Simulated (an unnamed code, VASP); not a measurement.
## One calculation of AlGa3N4, two programs

```xyz
8
Lattice="4.4580 0.0000 0.0000 0.0000 4.4580 0.0000 0.0000 0.0000 4.4580" Properties=species:S:1:pos:R:3 pbc="T T T"
Al    0.0000    0.0000    0.0000
Ga    2.2290    2.2290    0.0000
Ga    2.2290    0.0000    2.2290
Ga    0.0000    2.2290    2.2290
N     3.3674    3.3674    1.0906
N     3.3674    1.0906    3.3674
N     1.0906    3.3674    3.3674
N     1.0906    1.0906    1.0906
```

Alike in both runs: task single point; functional r2SCAN; k mesh 6 × 6 × 6; occupations gaussian, width 0.02 eV; no spin polarisation.

```csv
,VASP,unnamed code
version,VASP 6.6.1,unnamed code
potentials or method,"VASP PAW PBE potentials, release 64 (Al, Ga_d, N_h)","scalar-relativistic, plane waves, PAW"
plane-wave cutoff (eV),1460,500
valence electrons in the cell,62,62
```

|  | VASP | unnamed code | unnamed code less VASP |
| --- | --- | --- | --- |
| gap on the k mesh at the Fermi level (eV) | 2.85 | 2.85 | +0.001 |
| least direct gap on the mesh (eV) | 2.85 | 2.85 | +0.001 |
| pressure (GPa) | 1.7 | 1.0 | -0.66 |
| rms of the force components (eV/Å) | 0.033 | 0.001 | -0.0329 |

VASP's potentials were made for PBE, not for r2SCAN. Atom by atom the forces differ by 0.034 eV/Å (rms over components).

How long it took:

|  | VASP | unnamed code |
| --- | --- | --- |
| wall time | not given | 17 s |
| run on | 1 core | 2 threads |
| processor | Intel Xeon 6975P-C (Granite Rapids) | virtual AMD Turin (Zen 5) |
| launch command | `mpirun -np 1 vasp_std > vasp.out` | `dft run input.yaml --threads 2 --pin off --max-ram 5120MiB --backend cpu --events-out ev --progress --plain --runs-dir out` |

Each time is that of a single run on a host shared with other jobs, which can slow it. A run may also have computed things that aren't shown. The unnamed code was a development build. These times show the scale of the cost.
